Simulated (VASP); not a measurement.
Set up this calculation in VASP 6.6.1, as the native input.

* Task: single point
* Functional: PBEsol
* Potentials or basis: VASP PAW PBE potentials, release 64 (Ca_sv, O)
* Cutoff: 600 eV
* k mesh: 6 × 6 × 6
* Occupations: gaussian, width 0.01 eV
* Spin: no spin polarisation
* Dipole correction: no
* Further INCAR settings: ALGO = Normal; EDIFF = 1e-06; NBANDS = 15

The structure of CaO lies in POSCAR:

```
CaO
1.0
    0.0000000000      2.4065000000      2.4065000000
    2.4065000000      0.0000000000      2.4065000000
    2.4065000000      2.4065000000      0.0000000000
Ca O
1 1
Direct
    0.0000000000      0.0000000000      0.0000000000
    0.5000000000      0.5000000000      0.5000000000
```

The input as run:

INCAR

```
SYSTEM = CaO
PREC = Accurate
ENCUT = 600
EDIFF = 1E-6
ISMEAR = 0
SIGMA = 0.01
LREAL = .FALSE.
LASPH = .TRUE.
NELM = 120
ALGO = Normal
ISIF = 2
LWAVE = .FALSE.
LCHARG = .TRUE.
GGA = PS
LELF = .TRUE.
LVHAR = .TRUE.
NBANDS = 15
GGA_COMPAT = .FALSE.
```

KPOINTS

```
regular mesh
0
G
  6 6 6
  0 0 0
```

Potentials or basis: VASP PAW PBE potentials, release 64 (Ca_sv, O).

Command:

```bash
$ cat potpaw_PBE.64/Ca_sv/POTCAR potpaw_PBE.64/O/POTCAR > POTCAR
$ mpirun -np 1 vasp_std > vasp.out
```

It gave:

| Property | Result |
| --- | --- |
| Pressure | -2.6 GPa |
| Band gap on the k mesh | 3.54 eV (least direct gap 3.92 eV) |

Caveat: the PAW data sets were made with another functional, which shifts forces and pressure a little.

Wall time 7.6 s on 1 thread of AMD EPYC 7R13 Processor (Zen 3), on a shared host, peak memory 0.13 GiB.
